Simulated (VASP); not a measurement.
Input of a VASP 6.6.1 run:

The input INCAR:

```
SYSTEM = ZnO
PREC     = Accurate       ! precision mode
ENCUT    = 600            ! plane-wave cutoff, eV
EDIFF    = 1E-6           ! SCF threshold, eV
ISMEAR   = 0              ! smearing method
SIGMA    = 0.02           ! smearing width, eV
LREAL    = .FALSE.        ! projectors in reciprocal space
LASPH    = .TRUE.         ! aspherical terms in the spheres
NELM     = 120            ! most SCF steps
ALGO     = Normal         ! electronic algorithm
ISIF     = 2              ! what is computed and relaxed
LWAVE    = .FALSE.        ! write WAVECAR
LCHARG   = .FALSE.        ! write CHGCAR
GGA      = PE             ! functional
NBANDS   = 26             ! bands
GGA_COMPAT= .FALSE.
```

The input KPOINTS:

```
Automatic mesh
0
G
  9 9 6
  0 0 0
```

File POSCAR:

```
ZnO
1.0
    3.2792947265      0.0000000000      0.0000000000
   -1.6396473632      2.8399525396      0.0000000000
    0.0000000000      0.0000000000      5.2935215804
Zn O
2 2
Direct
    0.3333333333      0.6666666667     -0.0005360325
    0.6666666667      0.3333333333      0.4994639675
    0.3333333333      0.6666666667      0.3785360325
    0.6666666667      0.3333333333      0.8785360325
```

Potentials or basis: VASP PAW PBE potentials, release 64 (Zn, O).

The run is started by

```console
$ cat potpaw_PBE.64/Zn/POTCAR potpaw_PBE.64/O/POTCAR > POTCAR
$ mpirun -np 1 vasp_std > vasp.out
```

Predict the pressure.

0.7 GPa.

Estimate the band gap on the k mesh.

0.73 eV.

Caveat: semilocal functionals underestimate gaps, and a narrow one can read as zero.

Run time: the PBE single point behind this (4 atoms in its input) took 2 min (wall time) on one MPI rank of Intel Xeon (Emerald Rapids). The host was shared with other jobs, which can slow a run.
